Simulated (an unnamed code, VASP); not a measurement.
**Two plane-wave programs on MgCd2SeS2**

File INCAR:

```
PREC     = Accurate       # precision mode
ENCUT    = 520            # plane-wave cutoff, eV
EDIFF    = 1E-7           # SCF threshold, eV
ISMEAR   = 0              # smearing method
SIGMA    = 0.1            # smearing width, eV
LREAL    = False          # projectors in reciprocal space
LASPH    = True           # aspherical terms in the spheres
NELM     = 80             # most SCF steps
ALGO     = Normal         # electronic algorithm
ISIF     = 2              # what is computed and relaxed
LWAVE    = False          # write WAVECAR
LCHARG   = False          # write CHGCAR
GGA      = PE             # functional
NBANDS   = 31             # bands
```

File KPOINTS:

```
Automatic mesh
0
Gamma
  4 4 4
```

File POSCAR:

```
MgCd2SeS2
1.0
    4.7688460300      0.0000000000      0.0000000000
    0.0000000000      4.7688460300      0.0000000000
    0.0000000000      0.0000000000      6.4120343000
Mg Cd Se S
1 2 1 2
Direct
    0.0000000000      0.0000000000      0.5000000000
    0.5000000000      0.5000000000      0.2536999900
    0.5000000000      0.5000000000      0.7463000100
    0.0000000000      0.0000000000      0.0000000000
    0.0000000000      0.5000000000      0.0000000000
    0.5000000000      0.0000000000      0.0000000000
```

Input for the unnamed code:

```yaml
crystal:
  lattice:
    - [4.76884603, 0.0, 0.0]
    - [0.0, 4.76884603, 0.0]
    - [0.0, 0.0, 6.4120343]
  atoms:
    - { symbol: Mg, position: [0.0, 0.0, 0.5] }
    - { symbol: Cd, position: [0.5, 0.5, 0.25369999] }
    - { symbol: Cd, position: [0.5, 0.5, 0.74630001] }
    - { symbol: Se, position: [0.0, 0.0, 0.0] }
    - { symbol: S, position: [0.0, 0.5, 0.0] }
    - { symbol: S, position: [0.5, 0.0, 0.0] }
basis:
  ecutwfc: 420
kpoints:
  mp_grid: { grid: [4, 4, 4] }
hamiltonian:
  xc: pbe
scf:
  occupations: { method: gaussian, width: 0.1 }
  lower_state_search: "off"
output:
  forces: true
  stress: true
  eigenvalues: true
```

Change from the starting cell: species swapped into the LaAl2BRu2 type (P4/mmm, No. 123).

Alike in both runs: task single point; functional PBE; k mesh 4 × 4 × 4; occupations gaussian, width 0.1 eV; no spin polarisation.

|  | VASP | unnamed code |
| --- | --- | --- |
| version | VASP 6.6.1 | unnamed code |
| potentials or method | VASP PAW PBE potentials, release 64 (Mg, Cd, Se, S) | scalar-relativistic, plane waves, PAW |
| plane-wave cutoff (eV) | 520 | 420 |
| valence electrons in the cell | 44 | 78 |

The unnamed code gave:

```
gap on the k mesh at the Fermi level (eV)                     : none
pressure (GPa)                                                : 2.4
traceless stress, the component that is largest in VASP (GPa) : -9.87
rms of the force components (eV/Å)                            : 0.106
```

Problem. Estimate VASP's values.

Solution. gap on the k mesh at the Fermi level (eV): none; pressure (GPa): 2.5; traceless stress, the component that is largest in VASP (GPa): -9.87; rms of the force components (eV/Å): 0.115.

Atom by atom the forces differ by 0.009 eV/Å (rms over components). A gap of «none» marks a metal or a gap that the smearing closes. VASP's potentials hold 44 valence electrons a cell and the unnamed code's 78, so a difference there can come from the potentials and not from the codes.

Run times:

|  | unnamed code | VASP |
| --- | --- | --- |
| wall time | 8.1 s | not given |
| run on | 1 thread | 1 core |
| processor | Arm Neoverse V1 | Intel Xeon Platinum 8488C (Sapphire Rapids) |
| launch command | `dft run input.yaml --threads 1 --pin off --max-ram 2560MiB --backend cpu --events-out ev --progress --plain --runs-dir out` | `mpirun -np 1 vasp_std > vasp.out` |

Each run was timed once on a host shared with other jobs, which can slow it. A time includes anything else that the run computed. The unnamed code was a development build. These times show the scale of the cost.
